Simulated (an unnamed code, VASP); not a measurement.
Two plane-wave programs on Cr

The input INCAR:

```
SYSTEM = Cr
PREC = Accurate
ENCUT = 700
EDIFF = 1E-6
ISMEAR = 0
SIGMA = 0.1
LREAL = .False.
LASPH = .True.
NELM = 200
ALGO = Normal
ISIF = 2
LWAVE = .False.
LCHARG = .False.
ISPIN = 2
MAGMOM = -3 3
LORBIT = 11
LMAXMIX = 4
GGA = PE
NBANDS = 25
GGA_COMPAT = .False.
```

KPOINTS

```
regular mesh
0
Gamma
  2 2 2
  0 0 0
```

File POSCAR:

```
Cr
1.0
    2.9688993551      0.0000000000      0.0000000000
    0.0000000000      2.9688993551      0.0000000000
    0.0000000000      0.0000000000      2.9688993551
Cr
2
Direct
    0.0000000000      0.0000000000      0.0000000000
    0.5000000000      0.5000000000      0.5000000000
```

Input for the unnamed code:

```yaml
crystal:
  lattice:
    - [2.9688993551, 0.0, 0.0]
    - [0.0, 2.9688993551, 0.0]
    - [0.0, 0.0, 2.9688993551]
  atoms:
    - { symbol: Cr, position: [0.0, 0.0, 0.0], spin: -3.0 }
    - { symbol: Cr, position: [0.5, 0.5, 0.5], spin: 3.0 }
basis:
  ecutwfc: 420
kpoints:
  mp_grid: { grid: [2, 2, 2] }
hamiltonian:
  xc: pbe
scf:
  occupations: { method: gaussian, width: 0.1 }
  lower_state_search: "off"
output:
  forces: true
  stress: true
  eigenvalues: true
  populations: true
magnetization:
  spin_polarized: true
```

Alike in both runs: task single point; functional PBE; k mesh 2 × 2 × 2; occupations gaussian, width 0.1 eV; collinear spin.

|  | VASP | unnamed code |
| --- | --- | --- |
| version | VASP 6.6.1 | unnamed code |
| potentials or method | VASP PAW PBE potentials, release 64 (Cr_sv) | scalar-relativistic, plane waves, PAW |
| plane-wave cutoff (eV) | 700 | 420 |
| valence electrons in the cell | 28 | 28 |

```csv
,VASP,unnamed code,unnamed code less VASP
gap on the k mesh at the Fermi level (eV),none,none,-
pressure (GPa),-6.8,-6.8,-0.04
net moment per atom (μB),0.00,0.00,0.000
size of the moment on the site where the two differ most (μB),1.47,1.50,+0.025
```

Site moments also hang on the region over which each program counts them. A gap of «none» marks a metal or a gap that the smearing closes.

The k mesh is coarse, so the values compare programs but aren't converged.

How long it took:

|  | unnamed code | VASP |
| --- | --- | --- |
| wall time | 1.6 s | not given |
| run on | 1 thread | 1 core |
| processor | not recorded | Intel Xeon Platinum 8375C (Ice Lake) |
| launch command | `dft run input.yaml --threads 1 --pin off --max-ram 1331MiB --backend cpu --events-out ev --progress --plain --runs-dir out` | `mpirun -np 1 vasp_std > vasp.out` |

Each run was timed once on a host shared with other jobs, which can slow it. A run may also have computed things that aren't shown. The unnamed code was a development build.
